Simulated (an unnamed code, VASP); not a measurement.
Two plane-wave programs on PC4

```xyz
5
Lattice="-3.1989 3.1989 1.2295 3.1989 -3.1989 1.2295 3.1989 3.1989 -1.2295" Properties=species:S:1:pos:R:3 pbc="T T T"
P     0.0000    0.0000    0.0000
C    -1.8256    1.8256    1.2295
C     1.8256   -1.8256    1.2295
C     1.3733    1.3733    0.0000
C     1.8256    1.8256    1.2295
```

Change from the starting cell: species swapped into the VAu4 type (I4/m, No. 87).

Alike in both runs: functional PBE; k mesh 16 × 16 × 16; occupations gaussian, width 0.1 eV; no spin polarisation.

The unnamed code relaxed the structure, and its values are those at the end. VASP's run is a single point on that final structure, the one shown.

|  | VASP | unnamed code |
| --- | --- | --- |
| version | VASP 6.6.1 | unnamed code |
| potentials or method | VASP PAW PBE potentials, release 64 (P, C) | scalar-relativistic, plane waves, PAW |
| plane-wave cutoff (eV) | 520 | 420 |
| valence electrons in the cell | 21 | 21 |

|  | VASP | unnamed code | unnamed code less VASP |
| --- | --- | --- | --- |
| gap on the k mesh at the Fermi level (eV) | none | none | - |
| pressure (GPa) | 0.1 | 0.0 | -0.07 |
| rms of the force components (eV/Å) | 0.022 | 0.000 | -0.0219 |

A gap of «none» marks a metal or a gap that the smearing closes.

Run times:

|  | unnamed code | VASP |
| --- | --- | --- |
| wall time | 190 s | not given |
| run on | 1 thread | 1 core |
| processor | Intel Xeon at 2.5 GHz (Skylake/Cascade Lake) | Intel Xeon Platinum 8488C (Sapphire Rapids) |
| launch command | `dft run input.yaml --threads 1 --pin off --max-ram 2560MiB --backend cpu --events-out ev --progress --plain --runs-dir out` | `mpirun -np 1 vasp_std > vasp.out` |

Each run was timed once on a shared host, so it is rough. The unnamed code's time covers its whole relaxation, of 6 steps. The unnamed code was a development build. These times show the scale of the cost.
